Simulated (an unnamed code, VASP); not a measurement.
**Ir: VASP beside the unnamed code**

```xyz
2
Lattice="2.7070 0.0000 0.0000 -1.3535 2.3443 0.0000 0.0000 0.0000 4.6098" Properties=species:S:1:pos:R:3 pbc="T T T"
Ir    1.3535    0.7814    3.4574
Ir    0.0000    1.5629    1.1525
```

Alike in both runs: task single point; functional r2SCAN; k mesh 24 × 24 × 12; occupations gaussian, width 0.15 eV; no spin polarisation.

|  | VASP | unnamed code |
| --- | --- | --- |
| version | VASP 6.6.1 | unnamed code |
| potentials or method | VASP PAW PBE potentials, release 64 (Ir) | scalar-relativistic, plane waves, PAW |
| plane-wave cutoff (eV) | 520 | 500 |
| valence electrons in the cell | 18 | 34 |

VASP gave:

| Quantity | Value |
| --- | --- |
| gap on the k mesh at the Fermi level (eV) | none |
| pressure (GPa) | -5.8 |
| traceless stress, the component that is largest in VASP (GPa) | -11.02 |

What did the unnamed code give for the same quantities?

gap on the k mesh at the Fermi level (eV): none; pressure (GPa): -7.9; traceless stress, the component that is largest in VASP (GPa): -10.97.

VASP's potentials were made for PBE, not for r2SCAN. A gap of «none» marks a metal or a gap that the smearing closes. The functional is the same, so the differences come from potentials, cutoffs and numerics. VASP's potentials hold 18 valence electrons a cell and the unnamed code's 34, so a difference there can come from the potentials and not from the codes.

Spin-orbit coupling is off throughout.

Time and hardware:

|  | VASP | unnamed code |
| --- | --- | --- |
| wall time | not given | 47 s |
| run on | 1 core | 1 thread |
| processor | Intel Xeon 8259CL | Arm Neoverse N1 |
| launch command | `mpirun -np 1 vasp_std > vasp.out` | `dft run input.yaml --threads 1 --pin off --max-ram 2560MiB --backend cpu --events-out ev --progress --plain --runs-dir out` |

Each time is that of a single run on a host shared with other jobs, which can slow it. A time includes anything else that the run computed. The unnamed code was a development build. These times show the scale of the cost.
